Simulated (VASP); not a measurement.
Crystal: CdAs2C.

```
Cd C As
1.0
     3.03472    0.00000    0.00000
    -1.51736    2.62815    0.00000
     0.00000    0.00000    9.24790
Cd C As
1 1 2
Direct
  0.33333 0.66667 0.08367
  0.66667 0.33333 0.51752
  0.33333 0.66667 0.41769
  0.66667 0.33333 0.73112
```

Base run:

* Program: VASP 6.6.1
* Functional: PBE
* Potentials or basis: VASP PAW PBE potentials, release 64 (Cd, C, As)
* Cutoff: 600 eV
* k mesh: 9 × 9 × 2
* Occupations: fermi-dirac, width 0.02 eV
* Spin: no spin polarisation

Its results: band gap on the k mesh zero (bands 13 and 14 overlap by 2.43 eV); pressure 2.7 GPa; largest force 0.500 eV/Å.

The run is repeated on the same cell with these changes: k mesh from 9 × 9 × 2 to 6 × 6 × 2. What comes out?

Band gap on the k mesh zero (bands 13 and 14 overlap by 2.24 eV); pressure 3.2 GPa; largest force 0.408 eV/Å.

Caveats: some runs use coarse meshes.

Of two timed runs behind this (PBE single point; inputs of 4 atoms), the shorter needed 31 s of wall time and the longer 40 s, on one MPI rank of Intel Xeon (Emerald Rapids) or Intel Xeon 8481C. Launch command: `mpirun -np 1 vasp_std > vasp.out`. The hosts were shared, so the times are rough.
